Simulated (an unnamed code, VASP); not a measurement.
NbAs: VASP beside the unnamed code

The input INCAR:

```
ALGO = Normal
EDIFF = 1E-6
ENCUT = 500
GGA = PE
GGA_COMPAT = F
ISIF = 2
ISMEAR = 0
IVDW = 12
LASPH = T
LCHARG = T
LELF = T
LREAL = F
LVHAR = T
LWAVE = F
NBANDS = 26
NELM = 120
PREC = Accurate
SIGMA = 0.1
```

Contents of KPOINTS:

```
k-points
0
Gamma
  8 8 8
```

The input POSCAR:

```
NbAs
1.0
   -1.7258500000      1.7258500000      5.8400000000
    1.7258500000     -1.7258500000      5.8400000000
    1.7258500000      1.7258500000     -5.8400000000
Nb As
2 2
Direct
    0.0000000000      0.0000000000      0.0000000000
    0.7500000000      0.2500000000      0.5000000000
    0.4160000000      0.4160000000      0.0000000000
    0.1660000000      0.6660000000      0.5000000000
```

Input for the unnamed code:

```yaml
crystal:
  lattice:
    - [-1.72585, 1.72585, 5.84]
    - [1.72585, -1.72585, 5.84]
    - [1.72585, 1.72585, -5.84]
  atoms:
    - { symbol: Nb, position: [0.0, 0.0, 0.0] }
    - { symbol: Nb, position: [0.75, 0.25, 0.5] }
    - { symbol: As, position: [0.416, 0.416, 0.0] }
    - { symbol: As, position: [0.166, 0.666, 0.5] }
basis:
  ecutwfc: 420
kpoints:
  mp_grid: { grid: [8, 8, 8] }
hamiltonian:
  xc: pbe
  dispersion: d3bj
scf:
  occupations: { method: gaussian, width: 0.1 }
output:
  forces: true
  stress: true
  eigenvalues: true
```

Alike in both runs: task single point; functional PBE; dispersion D3(BJ); k mesh 8 × 8 × 8; occupations gaussian, width 0.1 eV; no spin polarisation.

|  | VASP | unnamed code |
| --- | --- | --- |
| version | VASP 6.6.1 | unnamed code |
| potentials or method | VASP PAW PBE potentials, release 64 (Nb_sv, As) | scalar-relativistic, plane waves, PAW |
| plane-wave cutoff (eV) | 500 | 420 |
| valence electrons in the cell | 36 | 56 |

The unnamed code gave:

| Property | Result |
| --- | --- |
| gap on the k mesh at the Fermi level (eV) | none |
| pressure (GPa) | -2.7 |
| traceless stress, the component that is largest in VASP (GPa) | 0.63 |
| rms of the force components (eV/Å) | 0.172 |

Estimate VASP's values.

gap on the k mesh at the Fermi level (eV): none; pressure (GPa): -2.7; traceless stress, the component that is largest in VASP (GPa): 0.59; rms of the force components (eV/Å): 0.172.

Atom by atom the forces differ by 0.001 eV/Å (rms over components). A gap of «none» marks a metal or a gap that the smearing closes. VASP's potentials hold 36 valence electrons a cell and the unnamed code's 56, so a difference there can come from the potentials and not from the codes.

Run times:

- unnamed code: 5.3 s of wall time on 1 thread of an Intel Xeon 6975P-C (Granite Rapids), started by `dft run input.yaml --threads 1 --pin off --max-ram 3072MiB --backend cpu --events-out ev --progress --plain --runs-dir out`.

Each time is that of a single run on a shared host, so it is rough. A time includes anything else that the run computed. The unnamed code was a development build.
